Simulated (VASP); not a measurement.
# TiNb2Te4 (P-3m1) in VASP: single point with PBE

Aim: the single point of TiNb2Te4 with PBE.

Everything below comes from runs of VASP 6.6.1. Logs are shortened: lines on timing, memory, paths and dates and some standing lists are left out, and cuts for length are marked.

## (1) The cell of the first run

Symmetry: P-3m1, No. 164, trigonal system. The conventional cell has a = 3.667 Å, b = 3.667 Å, c = 15.032 Å, α = 90.00°, β = 90.00°, γ = 120.00°. Within 3.7 Å of Ti (site symmetry -3m) lie 6 Te at 2.79 Å and 6 Ti at 3.67 Å and 2 Nb at 3.69 Å. Nb (site symmetry 3m) has 6 Te at 2.82 Å and 6 Nb at 3.67 Å and 1 Ti at 3.69 Å within 3.7 Å. Te (site symmetry 3m) has 3 Nb at 2.82 Å and 7 Te at 3.67 to 3.72 Å within 3.8 Å. Te (site symmetry 3m) has 3 Ti at 2.79 Å and 3 Nb at 2.82 Å and 7 Te at 3.67 to 3.72 Å within 3.8 Å.

## (2) Single point, PBE

File INCAR:

```
SYSTEM = TiNb2Te4
ALGO     = Normal         ! electronic algorithm
EDIFF    = 1E-6           ! SCF threshold, eV
ENCUT    = 500            ! plane-wave cutoff, eV
GGA      = PE             ! functional
GGA_COMPAT= .FALSE.      
ISIF     = 2              ! what is computed and relaxed
ISMEAR   = 0              ! smearing method
LASPH    = .TRUE.         ! aspherical terms in the spheres
LCHARG   = .FALSE.        ! write CHGCAR
LREAL    = .FALSE.        ! projectors in reciprocal space
LWAVE    = .FALSE.        ! write WAVECAR
NBANDS   = 40             ! bands
NELM     = 120            ! most SCF steps
PREC     = Accurate       ! precision mode
SIGMA    = 0.1            ! smearing width, eV
```

File KPOINTS:

```
k-points
0
G
  6 6 1
  0 0 0
```

File POSCAR:

```
TiNb2Te4
1.0
    3.6673162688      0.0000000000      0.0000000000
   -1.8336581344      3.1759890525      0.0000000000
    0.0000000000      0.0000000000     15.0319520852
Ti Nb Te
1 2 4
Direct
    0.0000000000      0.0000000000      0.0000000000
    0.0000000000      0.0000000000      0.7548234428
    0.0000000000      0.0000000000      0.2451765572
    0.6666666667      0.3333333333      0.6313940077
    0.3333333333      0.6666666667      0.1209003254
    0.6666666667      0.3333333333      0.8790996746
    0.3333333333      0.6666666667      0.3686059923
```

Potentials or basis: VASP PAW PBE potentials, release 64 (Ti_sv, Nb_sv, Te).

Started as:

```bash
$ cat potpaw_PBE.64/Ti_sv/POTCAR potpaw_PBE.64/Nb_sv/POTCAR potpaw_PBE.64/Te/POTCAR > POTCAR
$ mpirun -np 1 vasp_std > vasp.out
```

OUTCAR:

```text
SYSTEM = TiNb2Te4
   EDIFF = 1E-6
   ENCUT = 500
   GGA = PE
   ISIF = 2
   ISMEAR = 0
   LASPH = .TRUE.
   LREAL = .FALSE.
   NELM = 120
   PREC = Accurate

 ion  position               nearest neighbor table
   1  0.000  0.000  0.000-   5 2.79   6 2.79   6 2.79   5 2.79   6 2.79   5 2.79
   2  0.000  0.000  0.755-   4 2.82   4 2.82   4 2.82   6 2.82   6 2.82   6 2.82
   3  0.000  0.000  0.245-   7 2.82   7 2.82   7 2.82   5 2.82   5 2.82   5 2.82
   4  0.667  0.333  0.631-   2 2.82   2 2.82   2 2.82
   5  0.333  0.667  0.121-   1 2.79   1 2.79   1 2.79   3 2.82   3 2.82   3 2.82
   6  0.667  0.333  0.879-   1 2.79   1 2.79   1 2.79   2 2.82   2 2.82   2 2.82
   7  0.333  0.667  0.369-   3 2.82   3 2.82   3 2.82

  LATTYP: Found a hexagonal cell.
 ALAT       =     3.6673162688
 C/A-ratio  =     4.0988971181

  Lattice vectors:

 A1 = (   3.6673162688,   0.0000000000,   0.0000000000)
 A2 = (  -1.8336581344,   3.1759890525,   0.0000000000)
 A3 = (   0.0000000000,   0.0000000000,  15.0319520852)

Analysis of symmetry for initial positions (statically):
=====================================================================
 Subroutine PRICEL returns:
 Original cell was already a primitive cell.

 Routine SETGRP: Setting up the symmetry group for a
 hexagonal supercell.

 Subroutine GETGRP returns: Found 12 space group operations
 (whereof 12 operations were pure point group operations)
 out of a pool of 24 trial point group operations.

The static configuration has the point symmetry D_3d.

Analysis of symmetry for dynamics (positions and initial velocities):
=====================================================================
 Subroutine PRICEL returns:
 Original cell was already a primitive cell.

 Routine SETGRP: Setting up the symmetry group for a
 hexagonal supercell.

 Subroutine GETGRP returns: Found 12 space group operations
 (whereof 12 operations were pure point group operations)
 out of a pool of 24 trial point group operations.

The dynamic configuration has the point symmetry D_3d.

 Subroutine INISYM returns: Found 12 space group operations
 (whereof 12 operations are pure point group operations),
 and found     1 'primitive' translations

----------------------------------------------------------------------------------------

                                     Primitive cell

  volume of cell :     175.0825

  direct lattice vectors                    reciprocal lattice vectors
     3.667316269  0.000000000  0.000000000     0.272678964  0.157431273  0.000000000
    -1.833658134  3.175989052  0.000000000     0.000000000  0.314862546  0.000000000
     0.000000000  0.000000000 15.031952085     0.000000000  0.000000000  0.066524959

  length of vectors
     3.667316269  3.667316269 15.031952085     0.314862546  0.314862546  0.066524959

  position of ions in fractional coordinates (direct lattice)
     0.000000000  0.000000000  0.000000000
     0.000000000  0.000000000  0.754823443
     0.000000000  0.000000000  0.245176557
     0.666666667  0.333333333  0.631394008
     0.333333333  0.666666667  0.120900325
     0.666666667  0.333333333  0.879099675
     0.333333333  0.666666667  0.368605992

  ion indices of the primitive-cell ions
   primitive index   ion index
                 1           1
                 2           2
                 3           3
                 4           4
                 5           5
                 6           6
                 7           7

----------------------------------------------------------------------------------------

 KPOINTS: k-points

Automatic generation of k-mesh.
 Grid dimensions read from file:
 generate k-points for:    6    6    1

 Generating k-lattice:

  Cartesian coordinates                     Fractional coordinates (reciprocal lattice)
     0.045446494  0.026238546  0.000000000     0.166666667  0.000000000  0.000000000
     0.000000000  0.052477091  0.000000000     0.000000000  0.166666667  0.000000000
     0.000000000  0.000000000  0.066524959     0.000000000  0.000000000  1.000000000

  Length of vectors
     0.052477091  0.052477091  0.066524959

  Shift w.r.t. Gamma in fractional coordinates (k-lattice)
     0.000000000  0.000000000  0.000000000

 Subroutine IBZKPT returns following result:
 ===========================================

 Found      7 irreducible k-points:

 Following reciprocal coordinates:
            Coordinates               Weight
  0.000000  0.000000  0.000000      1.000000
  0.166667 -0.000000  0.000000      6.000000
  0.333333  0.000000  0.000000      6.000000
  0.500000  0.000000  0.000000      3.000000
  0.166667  0.166667  0.000000      6.000000
  0.333333  0.166667  0.000000     12.000000
  0.333333  0.333333  0.000000      2.000000
   k-points           NKPTS =      7   k-points in BZ     NKDIM =      7   number of bands    NBANDS=     40
   number of dos      NEDOS =    301   number of ions     NIONS =      7
   total plane-waves  NPLWV =  87808
   dimension x,y,z NGX =    28 NGY =   28 NGZ =  112
   dimension x,y,z NGXF=    56 NGYF=   56 NGZF=  224
   ions per type =               1   2   4
   NGX,Y,Z   is equivalent  to a cutoff of  12.69, 12.69, 12.39 a.u.
   NGXF,Y,Z  is equivalent  to a cutoff of  25.39, 25.39, 24.77 a.u.
 SYSTEM =  TiNb2Te4
   PREC   = accura    normal or accurate (medium, high low for compatibility)
   ISTART =      0    job   : 0-new  1-cont  2-samecut
   ICHARG =      2    charge: 1-file 2-atom 10-const
   ISPIN  =      1    spin polarized calculation?
   LNONCOLLINEAR =      F non collinear calculations
   LSORBIT =      F    spin-orbit coupling
   LASPH  =      T    aspherical Exc in radial PAW
   ENCUT  =  500.0 eV  36.75 Ry    6.06 a.u.   6.69  6.69 27.41*2*pi/ulx,y,z
   NELM   =    120;   NELMIN=  2; NELMDL= -5     # of ELM steps
   EDIFF  = 0.1E-05   stopping-criterion for ELM
   LREAL  =      F    real-space projection
   EDIFFG = 0.1E-04   stopping-criterion for IOM
   NSW    =      0    number of steps for IOM
   IBRION =     -1    ionic relax: 0-MD 1-quasi-New 2-CG
   NFREE  =      0    steps in history (QN), initial steepest desc. (CG)
   ISIF   =      2    stress and relaxation
   ISYM   =      2    0-nonsym 1-usesym 2-fastsym
   POTIM  = 0.5000    time-step for ionic-motion
   TEBEG  =    0.0;   TEEND  =   0.0 temperature during run
   PSTRESS=    0.0 pullay stress
   NELECT =      62.0000    total number of electrons
   NUPDOWN=      -1.0000    fix difference up-down
   EMIN   =  10.00;   EMAX   =-10.00  energy-range for DOS
   EFERMI =   0.00;   METHOD = LEGACY
   ISMEAR =     0;   SIGMA  =   0.10  broadening in eV -4-tet -1-fermi 0-gaus
   EFERMI_NEDOS =   21; number of points for ismear=-14 and -15
   IALGO  =     38    algorithm
   IMIX   =      4    mixing-type and parameters
     AMIX     =   0.40;   BMIX     =  1.00
     AMIX_MAG =   1.60;   BMIX_MAG =  1.00
  volume/ion in A,a.u.               =      25.01       168.79
  Fermi-wavevector in a.u.,A,eV,Ry     =   1.158220  2.188719 18.251863  1.341474
  Thomas-Fermi vector in A             =   2.294824
   LORBIT       =      0    0 simple, 1 ext, 2 COOP (PROOUT), +10 PAW based schemes
   GGA     = PE    functional components
   LHFCALC =     F    Hartree Fock is set to
   AEXX    =    0.0000 exact exchange contribution
   IVDW    =     0    specifies the selected vdW correction
   LEPSILON=     F    determine dielectric tensor
   LRPA    =     F    only Hartree local field effects (RPA)
 non-spin polarized calculation
 Gauss-broadening in eV      SIGMA  =   0.10
  energy-cutoff  :      500.00
  volume of cell :      175.08
 maximum number of plane-waves:      4483
 NGX is ok and might be reduce to    28

 number of electron      62.0000000 magnetization

 Free energy of the ion-electron system (eV)
  ---------------------------------------------------
  ext. energy  EPLUGINS =         0.00000000
  ---------------------------------------------------
  free energy    TOTEN  =       -44.14976042 eV

  energy without entropy =      -44.12824369  energy(sigma->0) =      -44.13900206

 E-fermi :   8.1658     XC(G=0): -10.2958

 val. band max:        8.1635518268   @ k =   0.1667   0.1667   0.0000
 cond. band min:       8.2468567058   @ k =   0.0000   0.0000   0.0000
 fundamental gap:      0.0833048790
 Fermi energy:         8.1657831455

 k-point     1 :       0.0000    0.0000    0.0000
  band No.  band energies     occupation
      1     -49.0980      2.00000
      2     -47.0121      2.00000
      3     -47.0121      2.00000
      4     -25.4172      2.00000
      5     -25.3688      2.00000
      6     -25.3688      2.00000
[... 32 lines left out ...]
     39      10.9788      0.00000
     40      11.0447      0.00000

 k-point     2 :       0.1667   -0.0000    0.0000
  band No.  band energies     occupation
      1     -49.0969      2.00000
      2     -47.0097      2.00000
      3     -47.0097      2.00000
      4     -25.4139      2.00000
      5     -25.3833      2.00000
      6     -25.3722      2.00000
[... 32 lines left out ...]
     39      10.4961      0.00000
     40      10.7263      0.00000

 k-point     3 :       0.3333    0.0000    0.0000
  band No.  band energies     occupation
      1     -49.0946      2.00000
      2     -47.0048      2.00000
      3     -47.0048      2.00000
      4     -25.4127      2.00000
      5     -25.4068      2.00000
      6     -25.3789      2.00000
[... 32 lines left out ...]
     39      10.4756      0.00000
     40      10.6496      0.00000

 k-point     4 :       0.5000    0.0000    0.0000
  band No.  band energies     occupation
      1     -49.0935      2.00000
      2     -47.0024      2.00000
      3     -47.0024      2.00000
      4     -25.4269      2.00000
      5     -25.4037      2.00000
      6     -25.3823      2.00000
[... 32 lines left out ...]
     39      10.4699      0.00000
     40      11.0772      0.00000

 k-point     5 :       0.1667    0.1667    0.0000
  band No.  band energies     occupation
      1     -49.0952      2.00000
      2     -47.0061      2.00000
      3     -47.0061      2.00000
      4     -25.4089      2.00000
      5     -25.4023      2.00000
      6     -25.3800      2.00000
[... 32 lines left out ...]
     39      10.2994      0.00000
     40      10.3484      0.00000

 k-point     6 :       0.3333    0.1667    0.0000
  band No.  band energies     occupation
      1     -49.0935      2.00000
      2     -47.0024      2.00000
      3     -47.0024      2.00000
      4     -25.4193      2.00000
      5     -25.4038      2.00000
      6     -25.3898      2.00000
[... 32 lines left out ...]
     39      10.5336      0.00000
     40      10.5938      0.00000

 k-point     7 :       0.3333    0.3333    0.0000
  band No.  band energies     occupation
      1     -49.0930      2.00000
      2     -47.0012      2.00000
      3     -47.0012      2.00000
      4     -25.4090      2.00000
      5     -25.4090      2.00000
      6     -25.4022      2.00000
[... 32 lines left out ...]
     39      10.6969      0.00000
     40      11.0777      0.00000

------------------------ aborting loop because EDIFF is reached ----------------------------------------

  FORCE on cell =-STRESS in cart. coord.  units (eV):
  Direction    XX          YY          ZZ          XY          YZ          ZX
  --------------------------------------------------------------------------------------
  -------------------------------------------------------------------------------------
  Total       -0.5848673     -0.5848673     -0.2538290      0.0000000      0.0000000      0.0000000
  in kB       -5.3521118     -5.3521118     -2.3227849      0.0000000      0.0000000      0.0000000
  external PRESSURE =      -4.3423362 kB  Pullay stress =       0.0000000 kB

 VOLUME and BASIS-vectors are now :
 -----------------------------------------------------------------------------
  energy-cutoff  :      500.00
  volume of cell :      175.08
      direct lattice vectors                 reciprocal lattice vectors
     3.667316269  0.000000000  0.000000000     0.272678964  0.157431273  0.000000000
    -1.833658134  3.175989052  0.000000000     0.000000000  0.314862546  0.000000000
     0.000000000  0.000000000 15.031952085     0.000000000  0.000000000  0.066524959

 POSITION                                       TOTAL-FORCE (eV/Angst)
 -----------------------------------------------------------------------------------
      0.00000      0.00000      0.00000        -0.000000      0.000000      0.000000
      0.00000      0.00000     11.34647         0.000000      0.000000      0.009096
      0.00000      0.00000      3.68548        -0.000000      0.000000     -0.009096
      1.83366      1.05866      9.49108         0.000000      0.000000      0.035982
     -0.00000      2.11733      1.81737         0.000000      0.000000      0.036086
      1.83366      1.05866     13.21458        -0.000000      0.000000     -0.036086
     -0.00000      2.11733      5.54087        -0.000000     -0.000000     -0.035982
 -----------------------------------------------------------------------------------
    total drift:                               -0.000000     -0.000000      0.000000

  FREE ENERGIE OF THE ION-ELECTRON SYSTEM (eV)
  ---------------------------------------------------
  free  energy   TOTEN  =       -44.1497604203 eV

  energy  without entropy=      -44.1282436911  energy(sigma->0) =      -44.13900206
```

Wall time 97 s (1 thread of Intel Xeon 8481C, shared host); peak memory 0.3 GiB.

What came out:

| Quantity | Value |
| --- | --- |
| Free energy | -44.1498 eV |
| Pressure | -0.4 GPa |
| Largest force | 0.036 eV/Å |
| Band gap on the k mesh | zero (bands 31 and 32 overlap by 0.68 eV) |

Forces in eV/Å, atoms in the order of the input:
```
Ti   0.000  0.000  0.000
Nb   0.000  0.000  0.009
Nb   0.000  0.000 -0.009
Te   0.000  0.000  0.036
Te   0.000  0.000  0.036
Te   0.000  0.000 -0.036
Te   0.000  0.000 -0.036
```

Stress tensor (GPa, compression positive):
```
-0.54  0.00  0.00
 0.00 -0.54  0.00
 0.00  0.00 -0.23
```

Caveat: the k points lie up to 0.42 Å⁻¹ apart, too coarse for converged energies and pressures of a metal; spin-orbit coupling is left out, which moves the levels of the heavy elements; this functional lacks dispersion, which binds layers or chains, so the pressure and a relaxed spacing across them are unreliable.

The gap in the log of VASP goes by the Fermi energy; the results here count the filled bands.